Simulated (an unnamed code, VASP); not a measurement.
# One calculation of Al2GaSb3, two programs

```
Al Ga Sb
1.0
     3.20116   -4.38128    0.00000
     3.20116    4.38128    0.00000
     0.00000    0.00000    6.10784
Al Ga Sb
2 1 3
Direct
  0.20018 0.20018 0.50000
  0.79982 0.79982 0.50000
  0.50000 0.50000 0.50000
  0.68760 0.31240 0.50000
  0.31240 0.68760 0.50000
  0.50000 0.50000 0.00000
```

Alike in both runs: task relaxation of cell and atoms; functional PBE; k mesh 4 × 4 × 4; occupations gaussian, width 0.1 eV; no spin polarisation.

|  | VASP | unnamed code |
| --- | --- | --- |
| version | VASP 6.6.1 | unnamed code |
| potentials or method | VASP PAW PBE potentials, release 64 (Al, Ga_d, Sb) | scalar-relativistic, plane waves, PAW |
| plane-wave cutoff (eV) | 570 | 420 |
| valence electrons in the cell | 34 | 64 |

|  | VASP | unnamed code | unnamed code less VASP |
| --- | --- | --- | --- |
| gap on the k mesh at the Fermi level, each at its own relaxed structure (eV) | none | none | - |
| relaxed volume (Å³/atom) | 36.95 | 36.94 | -0.013 |
| relaxed length of the cell vector where the two differ most in proportion (Å) | 5.399 | 5.401 | +0.0028 |

A gap of «none» marks a metal or a gap that the smearing closes. VASP's potentials hold 34 valence electrons a cell and the unnamed code's 64, so a difference there can come from the potentials and not from the codes.

Spin-orbit coupling is off throughout. Noted on VASP's run: the volume moved by over 15 %.

How long it took:

- unnamed code: 137 s of wall time on 1 thread of an Arm Neoverse V2, started by `dft run input.yaml --threads 1 --pin off --max-ram 2560MiB --backend cpu --events-out ev --progress --plain --runs-dir out`.

Each time is that of a single run on a shared host, so it is rough. The unnamed code's time covers its whole relaxation, of 16 steps. The unnamed code was a development build. These times show the scale of the cost.
